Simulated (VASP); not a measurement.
Set up this calculation in VASP 6.6.1, as the native input.

* Task: single point
* Functional: PBEsol
* Potentials or basis: VASP PAW PBE potentials, release 64 (Ag, S, La)
* Cutoff: 520 eV
* k mesh: 2 × 2 × 2
* Occupations: fermi-dirac, width 0.086 eV
* Spin: no spin polarisation
* Dipole correction: no
* Further INCAR settings: LREAL = Auto; ALGO = Normal; EDIFF = 1e-06; NBANDS = 82

The structure of LaAgS2 lies in POSCAR:

```
LaAgS2
1.0
    8.2600434278      0.0000000000      0.0000000000
    0.0000000000      8.2600434278      0.0000000000
    0.0000000000      0.0000000000      5.6048983143
Ag S La
4 8 4
Direct
   -0.0053640154     -0.0067404004     -0.0107336470
    0.0126512652      0.4921962016      0.0126284182
    0.4983380579      0.0068986320     -0.0061754912
    0.4950207630      0.5038628473     -0.0102885007
   -0.0143045253     -0.0163890179      0.5056082807
    0.2592864092      0.2264409402      0.0221358164
    0.0152947138      0.5095634226      0.4900570619
    0.2581453740      0.7461609680     -0.0067854933
    0.4938152003     -0.0207423849      0.5286028102
    0.7655871371      0.2416631362     -0.0149251593
    0.4975266820      0.4988373289      0.5026635350
    0.7440056525      0.7623533768      0.0001909044
    0.2432053799      0.2553423621      0.4986782709
    0.2514914138      0.7500518677      0.5061281831
    0.7558259293      0.2491195135      0.4904774085
    0.7445078290      0.7604515709      0.5096720475
```

The input as run:

INCAR

```
ALGO     = Normal         # electronic algorithm
EDIFF    = 1E-6           # SCF threshold, eV
ENCUT    = 520            # plane-wave cutoff, eV
GGA      = PS             # functional
ISIF     = 2              # what is computed and relaxed
ISMEAR   = -1             # smearing method
LASPH    = T              # aspherical terms in the spheres
LCHARG   = F              # write CHGCAR
LREAL    = Auto         
LWAVE    = F              # write WAVECAR
NBANDS   = 82             # bands
NELM     = 80             # most SCF steps
PREC     = Accurate       # precision mode
SIGMA    = 0.086          # smearing width, eV
```

KPOINTS

```
k-points
0
Gamma
  2 2 2
```

Potentials or basis: VASP PAW PBE potentials, release 64 (Ag, S, La).

Run with:

```sh
$ cat potpaw_PBE.64/Ag/POTCAR potpaw_PBE.64/S/POTCAR potpaw_PBE.64/La/POTCAR > POTCAR
$ mpirun -np 1 vasp_std > vasp.out
```

Results of the run:

The pressure is -2.4 GPa, the largest force is 1.565 eV/Å and the band gap on the k mesh is zero (bands 68 and 69 overlap by 0.04 eV).

Caveat: the k points lie up to 0.56 Å⁻¹ apart; the atoms stand as in a frame of molecular dynamics; semilocal functionals underestimate gaps, and a narrow one can read as zero; the PAW data sets were made with another functional, which shifts forces and pressure a little; spin-orbit coupling is left out, which moves the levels of the heavy elements.

It took 6.4 min on 1 thread of Intel(R) Xeon(R) 6975P-C (Granite Rapids) (shared host), peak memory 0.49 GiB.
